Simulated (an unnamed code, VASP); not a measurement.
Bi2TeO3: VASP beside the unnamed code

```
Bi Te O
1.0
     6.51354    0.00000    0.00000
    -3.25677    5.64089    0.00000
     0.00000    0.00000    8.68998
Bi Te O
2 1 3
Cartesian
  0.0000 0.0000 1.4192
  0.0000 0.0000 7.2708
  0.0000 0.0000 4.3450
  1.5817 0.0000 0.0000
  -0.7909 1.3698 0.0000
  2.4659 4.2711 0.0000
```

Alike in both runs: functional PBE; k mesh 6 × 6 × 4; occupations gaussian, width 0.02 eV; no spin polarisation.

The unnamed code relaxed the structure, and its values are those at the end. VASP's run is a single point on that final structure, the one shown.

|  | VASP | unnamed code |
| --- | --- | --- |
| version | VASP 6.6.1 | unnamed code |
| potentials or method | VASP PAW PBE potentials, release 64 (Bi_d, Te, O) | scalar-relativistic, plane waves, PAW |
| plane-wave cutoff (eV) | 520 | 420 |
| valence electrons in the cell | 54 | 64 |

VASP gave:

* gap on the k mesh at the Fermi level (eV): 0.98
* least direct gap on the mesh (eV): 0.98
* pressure (GPa): 0.1
* rms of the force components (eV/Å): 0.048

What did the unnamed code give for the same quantities?

gap on the k mesh at the Fermi level (eV): 0.98; least direct gap on the mesh (eV): 0.98; pressure (GPa): 0.0; rms of the force components (eV/Å): 0.001.

The functional is the same, so the differences come from potentials, cutoffs and numerics. VASP's potentials hold 54 valence electrons a cell and the unnamed code's 64, so a difference there can come from the potentials and not from the codes. The unnamed code's warnings: xc potential rough in thin density.

Spin-orbit coupling is off throughout.

How long it took:

- unnamed code: 42 s of wall time on 1 thread of an Arm Neoverse V2, started by `dft run input.yaml --threads 1 --pin off --max-ram 2560MiB --backend cpu --events-out ev --progress --plain --runs-dir out`.

Each run was timed once on a shared host, so it is rough. The unnamed code's time covers its whole relaxation, of 2 steps. The unnamed code was a development build.
